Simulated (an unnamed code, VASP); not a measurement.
**One calculation of MnPt2, two programs**

INCAR

```
SYSTEM = MnPt2
PREC = Accurate ; ENCUT = 520
EDIFF = 1E-7 ; ISMEAR = 0
SIGMA = 0.1 ; LREAL = .False.
LASPH = .True. ; NELM = 150
ALGO = Normal ; ISIF = 2
LWAVE = .False. ; LCHARG = .False.
ISPIN = 2 ; MAGMOM = 4 0 0
LORBIT = 11 ; LMAXMIX = 4
GGA = PE ; NBANDS = 28
```

Contents of KPOINTS:

```
Automatic mesh
0
Gamma
  6 6 4
  0 0 0
```

The input POSCAR:

```
MnPt2
1.0
    3.1634304800      0.0000000000      0.0000000000
    0.0000000000      3.1634304800      0.0000000000
    0.0000000000      0.0000000000      4.3428847300
Mn Pt
1 2
Direct
    0.5000000000      0.5000000000      0.3449520900
    0.0000000000      0.0000000000      0.9766648000
    0.5000000000      0.5000000000      0.8817466800
```

Input for the unnamed code:

```yaml
crystal:
  lattice:
    - [3.16343048, 0.0, 0.0]
    - [0.0, 3.16343048, 0.0]
    - [0.0, 0.0, 4.34288473]
  atoms:
    - { symbol: Mn, position: [0.5, 0.5, 0.34495209], spin: 4.0 }
    - { symbol: Pt, position: [0.0, 0.0, 0.9766648] }
    - { symbol: Pt, position: [0.5, 0.5, 0.88174668] }
basis:
  ecutwfc: 420
kpoints:
  mp_grid: { grid: [6, 6, 4] }
hamiltonian:
  xc: pbe
scf:
  occupations: { method: gaussian, width: 0.1 }
  lower_state_search: "off"
output:
  forces: true
  stress: true
  eigenvalues: true
  populations: true
magnetization:
  spin_polarized: true
```

Alike in both runs: task single point; functional PBE; k mesh 6 × 6 × 4; occupations gaussian, width 0.1 eV; collinear spin.

|  | VASP | unnamed code |
| --- | --- | --- |
| version | VASP 6.6.1 | unnamed code |
| potentials or method | VASP PAW PBE potentials, release 64 (Mn_pv, Pt) | scalar-relativistic, plane waves, PAW |
| plane-wave cutoff (eV) | 520 | 420 |
| valence electrons in the cell | 33 | 51 |

```tsv
	VASP	unnamed code	unnamed code less VASP
gap on the k mesh at the Fermi level (eV)	none	none	-
rms of the force components (eV/Å)	5.821	5.751	-0.0698
net moment per atom (μB)	1.26	1.27	+0.009
size of the moment on the site where the two differ most (μB)	3.49	3.10	-0.390
```

Site moments also hang on the region over which each program counts them. Atom by atom the forces differ by 0.110 eV/Å (rms over components). A gap of «none» marks a metal or a gap that the smearing closes. VASP's potentials hold 33 valence electrons a cell and the unnamed code's 51, so a difference there can come from the potentials and not from the codes.

The k mesh is coarse, so the values compare programs but aren't converged. Neither program's run includes spin-orbit coupling.

Run times:

- unnamed code: 10 s of wall time on 1 thread of an Intel Xeon Platinum 8488C (Sapphire Rapids), started by `dft run input.yaml --threads 1 --pin off --max-ram 2560MiB --backend cpu --events-out ev --progress --plain --runs-dir out`.

Each time is that of a single run on a shared host, so it is rough. A run may also have computed things that aren't shown. The unnamed code was a development build. These times show the scale of the cost.
